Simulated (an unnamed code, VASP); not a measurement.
## One calculation of SnS7, two programs

```
Sn S
1.0
     0.00000    4.41946    4.41946
     4.41946    0.00000    4.41946
     4.41946    4.41946    0.00000
Sn S
1 7
Direct
  0.00000 0.00000 0.00000
  0.50000 0.50000 0.50000
  0.00000 0.50000 0.00000
  0.50000 0.00000 0.00000
  0.00000 0.50000 0.50000
  0.50000 0.00000 0.50000
  0.00000 0.00000 0.50000
  0.50000 0.50000 0.00000
```

Change from the starting cell: species swapped into the SbPt7 type (Fm-3m, No. 225).

Alike in both runs: task relaxation of cell and atoms; functional PBE; k mesh 4 × 4 × 4; occupations gaussian, width 0.1 eV; no spin polarisation.

|  | VASP | unnamed code |
| --- | --- | --- |
| version | VASP 6.6.1 | unnamed code |
| potentials or method | VASP PAW PBE potentials, release 64 (Sn_d, S), cutoff 600 eV | scalar-relativistic, plane waves, PAW |
| valence electrons in the cell | 56 | 56 |

The unnamed code gave:

```
gap on the k mesh at the Fermi level, each at its own relaxed structure (eV) : none
relaxed volume (Å³/atom)                                                     : 17.77
relaxed length of the cell vector where the two differ most in proportion (Å)              : 5.858
```

**Question.** What did VASP give for the same quantities?

**Answer.** gap on the k mesh at the Fermi level, each at its own relaxed structure (eV): none; relaxed volume (Å³/atom): 17.76; relaxed length of the cell vector where the two differ most in proportion (Å): 5.857.

A gap of «none» marks a metal or a gap that the smearing closes.

Noted on VASP's run: the volume moved by over 15 %.

Cost of the runs:

|  | VASP | unnamed code |
| --- | --- | --- |
| wall time | not given | 5.4 s |
| run on | 1 core | 1 thread |
| processor | Intel Xeon 8259CL | AMD EPYC 9R45 (Zen 5) |
| launch command | `mpirun -np 1 vasp_std > vasp.out` | `dft run input.yaml --threads 1 --pin off --max-ram 2560MiB --backend cpu --events-out ev --progress --plain --runs-dir out` |

Each time is that of a single run on a shared host, so it is rough. The unnamed code's time covers its whole relaxation, of 5 steps. The unnamed code was a development build. These times show the scale of the cost.
